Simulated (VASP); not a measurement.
Wanted: the native input for a VASP 6.6.1 run.

```yaml
Task: single point
Functional: LDA
Potentials_or_basis: VASP PAW LDA potentials, release 64 (Si, C)
Cutoff: 520 eV
k_mesh: 6 × 6 × 1
Occupations: gaussian, width 0.04 eV
Spin: no spin polarisation
Dipole_correction: yes
Further_INCAR_settings: ALGO = Normal; EDIFF = 1e-06; NBANDS = 26; NELMDL = -8
```

The structure of SiC lies in POSCAR:

```
SiC
1.0
    0.0000000290      6.0072659192      0.0000000000
   -5.2024449079     -3.0036329345      0.0000000000
    0.0000000000      0.0000000000     21.3400000000
Si C
4 4
Direct
    0.1666666667      0.3333333333      0.6543300695
    0.1641090493      0.8322939681      0.6542849183
    0.6654620936      0.3335114566      0.6561764519
    0.6656398668      0.8348840598      0.6542576864
    0.3321168248      0.1652508389      0.6571499804
    0.3321405877      0.6668260210      0.6533577412
    0.8337032658      0.1684154245      0.6571238610
    0.8305718319      0.6668520857      0.6570406633
```

The input as run:

INCAR

```
SYSTEM = SiC
  PREC = Accurate
  ENCUT = 520
  EDIFF = 1E-6
  ISMEAR = 0
  SIGMA = 0.04
  LREAL = .FALSE.
  LASPH = .TRUE.
  NELM = 120
  ALGO = Normal
  ISIF = 2
  LWAVE = .FALSE.
  LCHARG = .FALSE.
  LDIPOL = .TRUE.
  IDIPOL = 3
  DIPOL = 0.5 0.5 0.655
  GGA = CA
  NBANDS = 26
  GGA_COMPAT = .FALSE.
  NELMDL = -8
```

KPOINTS

```
Automatic mesh
0
G
  6 6 1
  0 0 0
```

Potentials or basis: VASP PAW LDA potentials, release 64 (Si, C).

Command:

```bash
$ cat potpaw_LDA.64/Si/POTCAR potpaw_LDA.64/C/POTCAR > POTCAR
$ mpirun -np 1 vasp_std > vasp.out
```

It gave:

- Largest force: 0.216 eV/Å
- Band gap on the k mesh: 2.62 eV

Wall time 9.9 min on 1 thread of Oxide Virtual Turin-like Processor, with other jobs on the host, peak memory 0.66 GiB.
